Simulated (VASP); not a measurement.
# Pt in VASP: notebook

Runs on Pt. Level: PBE. Tasks: single point.

Everything below comes from runs of VASP 6.6.1. Logs are shortened: lines on timing, memory, paths and dates and some standing lists are left out, and cuts for length are marked.

### Step 1. The cell of the first run

The cell holds a slab with vacuum, 1 atom: a = 2.522 Å, b = 2.522 Å, c = 23.800 Å, α = 90.00°, β = 90.00°, γ = 90.00°.

### Step 2. Single point, PBE

INCAR reads:

```
SYSTEM = Pt
ALGO     = Normal         ! electronic algorithm
DIPOL    = 0.5 0.5 0.462
EDIFF    = 1E-6           ! SCF threshold, eV
ENCUT    = 400            ! plane-wave cutoff, eV
GGA      = PE             ! functional
GGA_COMPAT= .FALSE.      
IDIPOL   = 3            
ISIF     = 2              ! what is computed and relaxed
ISMEAR   = -1             ! smearing method
LASPH    = .TRUE.         ! aspherical terms in the spheres
LCHARG   = .FALSE.        ! write CHGCAR
LDIPOL   = .TRUE.       
LREAL    = .FALSE.        ! projectors in reciprocal space
LWAVE    = .FALSE.        ! write WAVECAR
NBANDS   = 11             ! bands
NELM     = 120            ! most SCF steps
NELMDL   = -8           
PREC     = Accurate       ! precision mode
SIGMA    = 0.02           ! smearing width, eV
```

KPOINTS reads:

```
k-points
0
G
  13 13 1
  0 0 0
```

POSCAR reads:

```
Pt
1.0
    2.5218313502      0.0000000000      0.0000000000
    0.0000000000      2.5218313502      0.0000000000
    0.0000000000      0.0000000000     23.8000000000
Pt
1
Direct
    0.0000000000      0.0000000000      0.4621848739
```

Potentials or basis: VASP PAW PBE potentials, release 64 (Pt).

Run with:

```bash
$ cat potpaw_PBE.64/Pt/POTCAR > POTCAR
$ mpirun -np 1 vasp_std > vasp.out
```

OUTCAR:

```text
SYSTEM = Pt
   EDIFF = 1E-6
   ENCUT = 400
   GGA = PE
   ISIF = 2
   ISMEAR = -1
   LASPH = .TRUE.
   LREAL = .FALSE.
   NELM = 120
   NELMDL = -8
   PREC = Accurate

 ion  position               nearest neighbor table
   1  0.000  0.000  0.462-

  LATTYP: Found a simple tetragonal cell.
 ALAT       =     2.5218313502
 C/A-ratio  =     9.4375859028

  Lattice vectors:

 A1 = (   2.5218313502,   0.0000000000,   0.0000000000)
 A2 = (   0.0000000000,   2.5218313502,   0.0000000000)
 A3 = (   0.0000000000,   0.0000000000,  23.8000000000)

Analysis of symmetry for initial positions (statically):
=====================================================================
 Subroutine PRICEL returns:
 Original cell was already a primitive cell.

 Routine SETGRP: Setting up the symmetry group for a
 simple tetragonal supercell.

 Subroutine GETGRP returns: Found 16 space group operations
 (whereof  8 operations were pure point group operations)
 out of a pool of 16 trial point group operations.

The static configuration has the point symmetry C_4v.
 The point group associated with its full space group is D_4h.

Analysis of symmetry for dynamics (positions and initial velocities):
=====================================================================
 Subroutine PRICEL returns:
 Original cell was already a primitive cell.

 Routine SETGRP: Setting up the symmetry group for a
 simple tetragonal supercell.

 Subroutine GETGRP returns: Found 16 space group operations
 (whereof  8 operations were pure point group operations)
 out of a pool of 16 trial point group operations.

The dynamic configuration has the point symmetry C_4v.
 The point group associated with its full space group is D_4h.

 Subroutine INISYM returns: Found 16 space group operations
 (whereof  8 operations are pure point group operations),
 and found     1 'primitive' translations

----------------------------------------------------------------------------------------

                                     Primitive cell

  volume of cell :     151.3593

  direct lattice vectors                    reciprocal lattice vectors
     2.521831350  0.000000000  0.000000000     0.396537223  0.000000000  0.000000000
     0.000000000  2.521831350  0.000000000     0.000000000  0.396537223  0.000000000
     0.000000000  0.000000000 23.800000000     0.000000000  0.000000000  0.042016807

  length of vectors
     2.521831350  2.521831350 23.800000000     0.396537223  0.396537223  0.042016807

  position of ions in fractional coordinates (direct lattice)
     0.000000000  0.000000000  0.462184874

  ion indices of the primitive-cell ions
   primitive index   ion index
                 1           1

----------------------------------------------------------------------------------------

 KPOINTS: k-points

Automatic generation of k-mesh.
 Grid dimensions read from file:
 generate k-points for:   13   13    1

 Generating k-lattice:

  Cartesian coordinates                     Fractional coordinates (reciprocal lattice)
     0.030502863  0.000000000  0.000000000     0.076923077  0.000000000  0.000000000
     0.000000000  0.030502863  0.000000000     0.000000000  0.076923077  0.000000000
     0.000000000  0.000000000  0.042016807     0.000000000  0.000000000  1.000000000

  Length of vectors
     0.030502863  0.030502863  0.042016807

  Shift w.r.t. Gamma in fractional coordinates (k-lattice)
     0.000000000  0.000000000  0.000000000

 Subroutine IBZKPT returns following result:
 ===========================================

 Found     28 irreducible k-points:

 Following reciprocal coordinates:
            Coordinates               Weight
  0.000000  0.000000  0.000000      1.000000
  0.076923  0.000000  0.000000      4.000000
  0.153846  0.000000  0.000000      4.000000
  0.230769  0.000000  0.000000      4.000000
  0.307692  0.000000  0.000000      4.000000
  0.384615  0.000000  0.000000      4.000000
[... 16 lines left out ...]
  0.307692  0.307692  0.000000      4.000000
  0.384615  0.307692  0.000000      8.000000
 [... further k-points ...]
   k-points           NKPTS =     28   k-points in BZ     NKDIM =     28   number of bands    NBANDS=     11
   number of dos      NEDOS =    301   number of ions     NIONS =      1
   total plane-waves  NPLWV =  40960
   dimension x,y,z NGX =    16 NGY =   16 NGZ =  160
   dimension x,y,z NGXF=    32 NGYF=   32 NGZF=  320
   ions per type =               1
   NGX,Y,Z   is equivalent  to a cutoff of  10.55, 10.55, 11.18 a.u.
   NGXF,Y,Z  is equivalent  to a cutoff of  21.10, 21.10, 22.35 a.u.
 SYSTEM =  Pt
   PREC   = accura    normal or accurate (medium, high low for compatibility)
   ISTART =      0    job   : 0-new  1-cont  2-samecut
   ICHARG =      2    charge: 1-file 2-atom 10-const
   ISPIN  =      1    spin polarized calculation?
   LNONCOLLINEAR =      F non collinear calculations
   LSORBIT =      F    spin-orbit coupling
   LASPH  =      T    aspherical Exc in radial PAW
   ENCUT  =  400.0 eV  29.40 Ry    5.42 a.u.   4.11  4.11 38.81*2*pi/ulx,y,z
   NELM   =    120;   NELMIN=  2; NELMDL= -8     # of ELM steps
   EDIFF  = 0.1E-05   stopping-criterion for ELM
   LREAL  =      F    real-space projection
   EDIFFG = 0.1E-04   stopping-criterion for IOM
   NSW    =      0    number of steps for IOM
   IBRION =     -1    ionic relax: 0-MD 1-quasi-New 2-CG
   NFREE  =      0    steps in history (QN), initial steepest desc. (CG)
   ISIF   =      2    stress and relaxation
   ISYM   =      2    0-nonsym 1-usesym 2-fastsym
   POTIM  = 0.5000    time-step for ionic-motion
   TEBEG  =    0.0;   TEEND  =   0.0 temperature during run
   PSTRESS=    0.0 pullay stress
   NELECT =      10.0000    total number of electrons
   NUPDOWN=      -1.0000    fix difference up-down
   EMIN   =  10.00;   EMAX   =-10.00  energy-range for DOS
   EFERMI =   0.00;   METHOD = LEGACY
   ISMEAR =    -1;   SIGMA  =   0.02  broadening in eV -4-tet -1-fermi 0-gaus
   EFERMI_NEDOS =   21; number of points for ismear=-14 and -15
   IALGO  =     38    algorithm
   IMIX   =      4    mixing-type and parameters
     AMIX     =   0.40;   BMIX     =  1.00
     AMIX_MAG =   1.60;   BMIX_MAG =  1.00
  volume/ion in A,a.u.               =     151.36      1021.42
  Fermi-wavevector in a.u.,A,eV,Ry     =   0.661818  1.250654  5.959391  0.438003
  Thomas-Fermi vector in A             =   1.734695
   LORBIT       =      0    0 simple, 1 ext, 2 COOP (PROOUT), +10 PAW based schemes
   GGA     = PE    functional components
   LHFCALC =     F    Hartree Fock is set to
   AEXX    =    0.0000 exact exchange contribution
   IVDW    =     0    specifies the selected vdW correction
   LEPSILON=     F    determine dielectric tensor
   LRPA    =     F    only Hartree local field effects (RPA)
 non-spin polarized calculation
  energy-cutoff  :      400.00
  volume of cell :      151.36
 maximum number of plane-waves:      2782
   NGX =  9   NGY =  9   NGZ = 77

 dipolmoment           0.000000      0.000000      0.000060 electrons x Angstroem

 number of electron      10.0000008 magnetization

 dipolmoment           0.000000      0.000000     -0.000005 electrons x Angstroem

 Free energy of the ion-electron system (eV)
  ---------------------------------------------------
  ext. energy  EPLUGINS =         0.00000000
  ---------------------------------------------------
  free energy    TOTEN  =        -4.75383927 eV

  energy without entropy =       -4.75060613  energy(sigma->0) =       -4.75222270

 E-fermi :  -4.5753     XC(G=0):  -2.0666

 val. band max:       -4.6018725782   @ k =   0.3077   0.0769   0.0000
 cond. band min:      -4.5557628617   @ k =   0.0000   0.0000   0.0000
 fundamental gap:      0.0461097165
 Fermi energy:        -4.5752673435

 k-point     1 :       0.0000    0.0000    0.0000
  band No.  band energies     occupation
      1     -11.6550      2.00000
      2     -10.4350      2.00000
      3      -6.7925      2.00000
      4      -4.5558      0.54768
      5      -4.5558      0.54768
      6      -3.6396      0.00000
      7      -2.7436      0.00000
      8       1.4102      0.00000
      9       1.8130      0.00000
     10       1.8551      0.00000
     11       2.7296      0.00000

 k-point     2 :       0.0769    0.0000    0.0000
  band No.  band energies     occupation
      1     -11.4494      2.00000
      2     -10.2777      2.00000
      3      -6.7283      2.00000
      4      -5.0412      2.00000
      5      -4.5349      0.23466
      6      -3.8137      0.00000
      7      -2.2870      0.00000
      8       1.5444      0.00000
      9       1.9637      0.00000
     10       1.9929      0.00000
     11       2.8819      0.00000

 k-point     3 :       0.1538    0.0000    0.0000
  band No.  band energies     occupation
      1     -11.0015      2.00000
      2      -9.6682      2.00000
      3      -6.5435      2.00000
      4      -5.9273      2.00000
      5      -4.4767      0.01435
      6      -4.2696      0.00000
      7      -1.4329      0.00000
      8       1.9464      0.00000
      9       2.4067      0.00000
     10       2.4075      0.00000
     11       3.3312      0.00000
[... 267 lines left out ...]
 k-point    23 :       0.3077    0.3077    0.0000
  band No.  band energies     occupation
      1      -8.8175      2.00000
      2      -7.2236      2.00000
      3      -6.6477      2.00000
      4      -6.0797      2.00000
      5      -5.5606      2.00000
      6      -3.7225      0.00000
      7       3.5022      0.00000
      8       5.6988      0.00000
      9       6.2858      0.00000
     10       6.4253      0.00000
     11       7.4005      0.00000

 k-point    24 :       0.3846    0.3077    0.0000
  band No.  band energies     occupation
      1      -9.2535      2.00000
      2      -7.5242      2.00000
      3      -6.7063      2.00000
      4      -5.6392      2.00000
      5      -5.0033      2.00000
      6      -1.9170      0.00000
      7       4.7039      0.00000
      8       6.0215      0.00000
      9       6.9186      0.00000
     10       7.5382      0.00000
     11       7.6770      0.00000

 [... further k-points ...]

------------------------ aborting loop because EDIFF is reached ----------------------------------------

 vacuum level on the upper side and lower side of the slab       (xc-potential included)        -0.184        -0.186

  FORCE on cell =-STRESS in cart. coord.  units (eV):
  Direction    XX          YY          ZZ          XY          YZ          ZX
  --------------------------------------------------------------------------------------
  -------------------------------------------------------------------------------------
  Total       -0.1011866     -0.1011866     -0.0112999      0.0000000     -0.0000000      0.0000000
  in kB       -1.0710870     -1.0710870     -0.1196126      0.0000000     -0.0000000      0.0000000
  external PRESSURE =      -0.7539289 kB  Pullay stress =       0.0000000 kB

 VOLUME and BASIS-vectors are now :
 -----------------------------------------------------------------------------
  energy-cutoff  :      400.00
  volume of cell :      151.36
      direct lattice vectors                 reciprocal lattice vectors
     2.521831350  0.000000000  0.000000000     0.396537223  0.000000000  0.000000000
     0.000000000  2.521831350  0.000000000     0.000000000  0.396537223  0.000000000
     0.000000000  0.000000000 23.800000000     0.000000000  0.000000000  0.042016807

 POSITION                                       TOTAL-FORCE (eV/Angst)
 -----------------------------------------------------------------------------------
      0.00000      0.00000     11.00000         0.000000      0.000000      0.000000
 -----------------------------------------------------------------------------------
    total drift:                               -0.000000      0.000000     -0.000078

  FREE ENERGIE OF THE ION-ELECTRON SYSTEM (eV)
  ---------------------------------------------------
  free  energy   TOTEN  =        -4.7538392719 eV

  energy  without entropy=       -4.7506061299  energy(sigma->0) =       -4.75222270

 vacuum level on the upper side and lower side of the slab         1.564         1.562
```

Wall time 25 s (1 thread of Intel Xeon 8481C, shared host); peak memory 0.2 GiB.

What came out:

| Quantity | Value |
| --- | --- |
| Free energy | -4.7538 eV |
| Band gap on the k mesh | zero (bands 5 and 6 overlap by 3.28 eV) |

Caveat: spin-orbit coupling is left out, which moves the levels of the heavy elements.

### Step 3. Single point, PBE

This run uses another cell than the first one.

INCAR reads:

```
ALGO = Normal
DIPOL = 0.5 0.5 0.500
EDIFF = 1E-6
ENCUT = 400
GGA = PE
GGA_COMPAT = F
IDIPOL = 3
ISIF = 2
ISMEAR = -1
LASPH = T
LCHARG = F
LDIPOL = T
LREAL = F
LWAVE = F
NBANDS = 11
NELM = 120
NELMDL = -8
PREC = Accurate
SIGMA = 0.02
```

KPOINTS reads:

```
k-points
0
Gamma
  14 14 1
```

POSCAR reads:

```
Pt
1.0
    2.5218313502      0.0000000000      0.0000000000
    0.0000000000      2.5218313502      0.0000000000
    0.0000000000      0.0000000000     16.0000000000
Pt
1
Direct
    0.0000000000      0.0000000000      0.5000000000
```

Potentials or basis: VASP PAW PBE potentials, release 64 (Pt).

Run with:

```bash
$ cat potpaw_PBE.64/Pt/POTCAR > POTCAR
$ mpirun -np 1 vasp_std > vasp.out
```

OUTCAR:

```text
EDIFF = 1E-6
   ENCUT = 400
   GGA = PE
   ISIF = 2
   ISMEAR = -1
   LASPH = T
   LREAL = F
   NELM = 120
   NELMDL = -8
   PREC = Accurate

 ion  position               nearest neighbor table
   1  0.000  0.000  0.500-

  LATTYP: Found a simple tetragonal cell.
 ALAT       =     2.5218313502
 C/A-ratio  =     6.3445955649

  Lattice vectors:

 A1 = (   2.5218313502,   0.0000000000,   0.0000000000)
 A2 = (   0.0000000000,   2.5218313502,   0.0000000000)
 A3 = (   0.0000000000,   0.0000000000,  16.0000000000)
[... 522 lines left out ...]

 vacuum level on the upper side and lower side of the slab       (xc-potential included)        -0.010        -0.010

  FORCE on cell =-STRESS in cart. coord.  units (eV):
  Direction    XX          YY          ZZ          XY          YZ          ZX
  --------------------------------------------------------------------------------------
  -------------------------------------------------------------------------------------
  Total       -0.0907501     -0.0907501     -0.0119296      0.0000000     -0.0000000      0.0000000
  in kB       -1.4289124     -1.4289124     -0.1878379      0.0000000     -0.0000000      0.0000000
  external PRESSURE =      -1.0152209 kB  Pullay stress =       0.0000000 kB

 VOLUME and BASIS-vectors are now :
 -----------------------------------------------------------------------------
  energy-cutoff  :      400.00
  volume of cell :      101.75
      direct lattice vectors                 reciprocal lattice vectors
     2.521831350  0.000000000  0.000000000     0.396537223  0.000000000  0.000000000
     0.000000000  2.521831350  0.000000000     0.000000000  0.396537223  0.000000000
     0.000000000  0.000000000 16.000000000     0.000000000  0.000000000  0.062500000

 POSITION                                       TOTAL-FORCE (eV/Angst)
 -----------------------------------------------------------------------------------
      0.00000      0.00000      8.00000         0.000000      0.000000      0.000000
 -----------------------------------------------------------------------------------
    total drift:                                0.000000      0.000000      0.000000

  FREE ENERGIE OF THE ION-ELECTRON SYSTEM (eV)
  ---------------------------------------------------
  free  energy   TOTEN  =        -4.7680686028 eV

  energy  without entropy=       -4.7660926916  energy(sigma->0) =       -4.76708065

 vacuum level on the upper side and lower side of the slab         2.516         2.516
```

OSZICAR:

```text
N       E                     dE             d eps       ncg     rms          rms(c)
DAV:   1     0.488924755971E+02    0.48892E+02   -0.31519E+03   814   0.539E+02
DAV:   2    -0.300402975800E+01   -0.51897E+02   -0.44977E+02  1092   0.115E+02
DAV:   3    -0.509153641576E+01   -0.20875E+01   -0.20213E+01   952   0.260E+01
DAV:   4    -0.510764976388E+01   -0.16113E-01   -0.16081E-01   877   0.255E+00
DAV:   5    -0.510796772792E+01   -0.31796E-03   -0.31795E-03   939   0.380E-01
DAV:   6    -0.510797873260E+01   -0.11005E-04   -0.11005E-04   986   0.645E-02
DAV:   7    -0.510797909520E+01   -0.36260E-06   -0.36238E-06   894   0.107E-02
DAV:   8    -0.510797910672E+01   -0.11519E-07   -0.11557E-07   580   0.192E-03    0.774E+00
DAV:   9    -0.478914113565E+01    0.31884E+00   -0.12278E+00   819   0.712E+00    0.452E+00
DAV:  10    -0.477013736374E+01    0.19004E-01   -0.53475E-02   912   0.144E+00    0.183E+00
DAV:  11    -0.476804702025E+01    0.20903E-02   -0.30763E-03   838   0.401E-01    0.133E-01
DAV:  12    -0.476799585907E+01    0.51161E-04   -0.17854E-04   923   0.830E-02    0.354E-02
DAV:  13    -0.476803576639E+01   -0.39907E-04   -0.53490E-05   841   0.401E-02    0.721E-03
DAV:  14    -0.476804885055E+01   -0.13084E-04   -0.23815E-06   888   0.101E-02    0.330E-03
DAV:  15    -0.476806271494E+01   -0.13864E-04   -0.17037E-06   835   0.549E-03    0.848E-04
DAV:  16    -0.476806557844E+01   -0.28635E-05   -0.19970E-07   887   0.182E-03    0.640E-04
DAV:  17    -0.476806844879E+01   -0.28703E-05   -0.15246E-06   846   0.337E-03    0.319E-04
DAV:  18    -0.476806860283E+01   -0.15404E-06   -0.19467E-08   834   0.613E-04
   1 F= -.47680686E+01 E0= -.47670806E+01  d E =-.197591E-02
```

Run time: 18 s. Hardware: 1 thread of Intel Xeon 8481C, shared host; peak memory 0.18 GiB.

What came out:

| Property | Result |
| --- | --- |
| Free energy | -4.7681 eV |
| Band gap on the k mesh | zero (bands 5 and 6 overlap by 3.74 eV) |

Caveat: spin-orbit coupling is left out, which moves the levels of the heavy elements.

The gap in the log of VASP goes by the Fermi energy; the results here count the filled bands.